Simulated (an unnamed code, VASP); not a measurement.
## Zr in VASP and in the unnamed code

INCAR

```
SYSTEM = Zr
PREC = Accurate
ENCUT = 520
EDIFF = 1E-6
ISMEAR = -1
SIGMA = 0.03
LREAL = .False.
LASPH = .True.
NELM = 60
ALGO = Normal
ISIF = 2
LWAVE = .False.
LCHARG = .False.
GGA = PE
NBANDS = 19
```

KPOINTS

```
Automatic mesh
0
Gamma
  13 13 7
  0 0 0
```

POSCAR

```
Zr
1.0
    3.3289581692      0.0000000000      0.0000000000
   -1.6644790845      2.8829623426      0.0000000000
    0.0000000000      0.0000000000      5.1470000000
Zr
2
Direct
    0.3333333333      0.6666666667      0.2500000000
    0.6666666667      0.3333333333      0.7500000000
```

Input for the unnamed code:

```yaml
crystal:
  lattice:
    - [3.3289581692, 0.0, 0.0]
    - [-1.6644790845, 2.8829623426, 0.0]
    - [0.0, 0.0, 5.147]
  atoms:
    - { symbol: Zr, position: [0.3333333333, 0.6666666667, 0.25] }
    - { symbol: Zr, position: [0.6666666667, 0.3333333333, 0.75] }
kpoints:
  mp_grid: { grid: [13, 13, 7] }
scf:
  occupations: { method: fermi_dirac, width: 0.03 }
hamiltonian:
  xc: pbe
  pseudopotentials: { kind: all_electron, lapw: { basis_error: 0.00025 } }
output:
  forces: true
  stress: true
  eigenvalues: true
```

Change from the starting cell: x and y stretched by +3 %, z held.

Alike in both runs: task single point; functional PBE; k mesh 13 × 13 × 7; occupations fermi-dirac, width 0.03 eV; no spin polarisation.

|  | VASP | unnamed code |
| --- | --- | --- |
| version | VASP 6.6.1 | unnamed code |
| potentials or method | VASP PAW PBE potentials, release 64 (Zr_sv), cutoff 520 eV | all-electron LAPW, scalar-relativistic |

```tsv
	VASP	unnamed code	unnamed code less VASP
pressure (GPa)	-4.5	-4.5	0.00
traceless stress, the component that is largest in VASP (GPa)	1.84	1.84	0.000
```

The unnamed code ran all-electron here, and VASP with PAW potentials.
